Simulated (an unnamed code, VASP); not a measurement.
## Two plane-wave programs on Co3Si

File INCAR:

```
SYSTEM = Co3Si
PREC = Accurate ; ENCUT = 520
EDIFF = 1E-6 ; ISMEAR = 0
SIGMA = 0.15 ; LREAL = .FALSE.
LASPH = .TRUE. ; NELM = 80
ALGO = Fast ; ISIF = 2
LWAVE = .FALSE. ; LCHARG = .FALSE.
GGA = PS ; NBANDS = 41
```

KPOINTS

```
Automatic mesh
0
G
  12 12 10
  0 0 0
```

File POSCAR:

```
Co3Si
1.0
    4.8891302239      0.0000000000      0.0000000000
   -2.4445651119      4.2341109763      0.0000000000
    0.0000000000      0.0000000000      3.9040737741
Co Si
6 2
Direct
    0.1664189026      0.3328378052      0.7500000000
    0.6671621948      0.8335810974      0.7500000000
    0.1664189026      0.8335810974      0.7500000000
    0.8335810974      0.6671621948      0.2500000000
    0.3328378052      0.1664189026      0.2500000000
    0.8335810974      0.1664189026      0.2500000000
    0.6666666667      0.3333333333      0.7980267564
    0.3333333333      0.6666666667      0.2980267564
```

Input for the unnamed code:

```yaml
crystal:
  lattice:
    - [4.8891302239, 0.0, 0.0]
    - [-2.4445651119, 4.2341109763, 0.0]
    - [0.0, 0.0, 3.9040737741]
  atoms:
    - { symbol: Co, position: [0.1664189026, 0.3328378052, 0.75] }
    - { symbol: Co, position: [0.6671621948, 0.8335810974, 0.75] }
    - { symbol: Co, position: [0.1664189026, 0.8335810974, 0.75] }
    - { symbol: Co, position: [0.8335810974, 0.6671621948, 0.25] }
    - { symbol: Co, position: [0.3328378052, 0.1664189026, 0.25] }
    - { symbol: Co, position: [0.8335810974, 0.1664189026, 0.25] }
    - { symbol: Si, position: [0.6666666667, 0.3333333333, 0.7980267564] }
    - { symbol: Si, position: [0.3333333333, 0.6666666667, 0.2980267564] }
basis:
  ecutwfc: 420
kpoints:
  mp_grid: { grid: [12, 12, 10] }
hamiltonian:
  xc: pbesol
scf:
  occupations: { method: gaussian, width: 0.15 }
output:
  forces: true
  stress: true
  eigenvalues: true
```

Change from the starting cell: all Si atoms moved +0.188 Å, as atom 7 along Cartesian [0 0 1].

Alike in both runs: task single point; functional PBEsol; k mesh 12 × 12 × 10; occupations gaussian, width 0.15 eV; no spin polarisation.

|  | VASP | unnamed code |
| --- | --- | --- |
| version | VASP 6.6.1 | unnamed code |
| potentials or method | VASP PAW PBE potentials, release 64 (Co, Si) | scalar-relativistic, plane waves, PAW |
| plane-wave cutoff (eV) | 520 | 420 |
| valence electrons in the cell | 62 | 110 |

|  | VASP | unnamed code | unnamed code less VASP |
| --- | --- | --- | --- |
| gap on the k mesh at the Fermi level (eV) | none | none | - |
| pressure (GPa) | 2.5 | 2.7 | +0.17 |
| traceless stress, the component that is largest in VASP (GPa) | 2.23 | 2.23 | +0.006 |
| rms of the force components (eV/Å) | 0.738 | 0.724 | -0.0138 |

VASP's potentials were made for PBE, not for PBEsol. Atom by atom the forces differ by 0.020 eV/Å (rms over components). A gap of «none» marks a metal or a gap that the smearing closes. VASP's potentials hold 62 valence electrons a cell and the unnamed code's 110, so a difference there can come from the potentials and not from the codes.

Time and hardware:

|  | unnamed code | VASP |
| --- | --- | --- |
| wall time | 9.5 s | not given |
| run on | 2 threads | 1 core |
| processor | AMD EPYC 9R45 (Zen 5) | Intel Xeon 8259CL |
| launch command | `dft run input.yaml --threads 2 --pin off --max-ram 5120MiB --backend cpu --events-out ev --progress --plain --runs-dir out` | `mpirun -np 1 vasp_std > vasp.out` |

Each time is that of a single run on a shared host, so it is rough. A run may also have computed things that aren't shown. The unnamed code was a development build. These times show the scale of the cost.
